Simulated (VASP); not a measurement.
Input of a VASP 6.6.1 run:

INCAR

```
PREC     = Accurate       # precision mode
ENCUT    = 400            # plane-wave cutoff, eV
EDIFF    = 1E-6           # SCF threshold, eV
ISMEAR   = 0              # smearing method
SIGMA    = 0.04           # smearing width, eV
LREAL    = False          # projectors in reciprocal space
LASPH    = True           # aspherical terms in the spheres
NELM     = 120            # most SCF steps
ALGO     = Normal         # electronic algorithm
ISIF     = 2              # what is computed and relaxed
LWAVE    = False          # write WAVECAR
LCHARG   = True           # write CHGCAR
LDIPOL   = True         
IDIPOL   = 3            
DIPOL    = 0.5 0.5 0.638
GGA      = PS             # functional
IVDW     = 13             # dispersion correction
LELF     = True           # ELF
LVHAR    = True         
LVACPOTAV= True         
NBANDS   = 20             # bands
GGA_COMPAT= False        
NELMDL   = -8
```

KPOINTS

```
regular mesh
0
Gamma
  12 12 1
```

The input POSCAR:

```
TeWSe
1.0
    3.3033090957      0.0000000000      0.0000000000
   -1.6516545479      2.8607495934      0.0000000000
    0.0000000000      0.0000000000     25.0400000000
Se W Te
1 1 1
Direct
    0.6666666667      0.3333333333      0.5692739282
    0.3333333333      0.6666666667      0.6349770958
    0.6666666667      0.3333333333      0.7107961577
```

Potentials or basis: VASP PAW PBE potentials, release 64 (Se, W_sv, Te).

Run with:

```sh
$ cat potpaw_PBE.64/Se/POTCAR potpaw_PBE.64/W_sv/POTCAR potpaw_PBE.64/Te/POTCAR > POTCAR
$ mpirun -np 1 vasp_std > vasp.out
```

(1) Predict the largest force.

(2) Predict the dispersion energy per atom.

(3) Predict the band gap on the k mesh.

Answers

(1) 0.069 eV/Å.

(2) -0.220 eV.

(3) 1.45 eV (least direct gap 1.82 eV).

Caveat: the PAW data sets were made with another functional, which shifts forces and pressure a little; spin-orbit coupling is left out, which moves the levels of the heavy elements.

Time and hardware: the PBEsol+D4 single point behind this (3 atoms in its input) took 87 s of wall time on one MPI rank of Intel Xeon (Emerald Rapids). The host was shared with other jobs, which can slow a run.
